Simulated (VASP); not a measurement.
SnO:

```
Sn O
1.0
     2.73691   -2.73780    0.00000
     2.73691    2.73780    0.00000
     0.00000    0.00000   10.22196
Sn O
4 4
Direct
  0.73655 0.26345 0.86386
  0.26345 0.73655 0.13614
  0.76345 0.23655 0.36386
  0.23655 0.76345 0.63614
  0.26194 0.23806 0.25000
  0.73806 0.76194 0.75000
  0.23806 0.26194 0.75000
  0.76194 0.73806 0.25000
```

Base run:

* Program: VASP 6.6.1
* Functional: PBE
* Potentials or basis: VASP PAW PBE potentials, release 64 (Sn_d, O)
* Cutoff: 520 eV
* k mesh: 6 × 6 × 2, shifted
* Occupations: gaussian, width 0.02 eV
* Spin: no spin polarisation

Its results: band gap on the k mesh 1.16 eV; pressure -0.2 GPa; largest force 0.050 eV/Å.

The run is repeated on the same cell with these changes: k mesh from 6 × 6 × 2, shifted to 6 × 6 × 2, through Γ; further incar settings from ALGO = Normal; EDIFF = 1e-06; NBANDS = 50 to ALGO = Normal; EDIFF = 1e-07; NBANDS = 50. What comes out?

Band gap on the k mesh 0.54 eV; pressure -0.2 GPa; largest force 0.050 eV/Å.

Caveats: spin-orbit coupling is left out, which moves the levels of the heavy elements; a shifted mesh leaves out Γ, where band edges can lie (at least some runs); semilocal functionals underestimate gaps, and a narrow one can read as zero (at least some runs).

A k mesh can miss the band edges.

Run times: of two timed runs behind this (PBE single point; inputs of 8 atoms), the shorter took 2.3 min of wall time and the longer 3.9 min, on one MPI rank of Intel Xeon Platinum 8488C (Sapphire Rapids). Launch command: `mpirun -np 1 vasp_std > vasp.out`. The hosts were shared with other jobs.
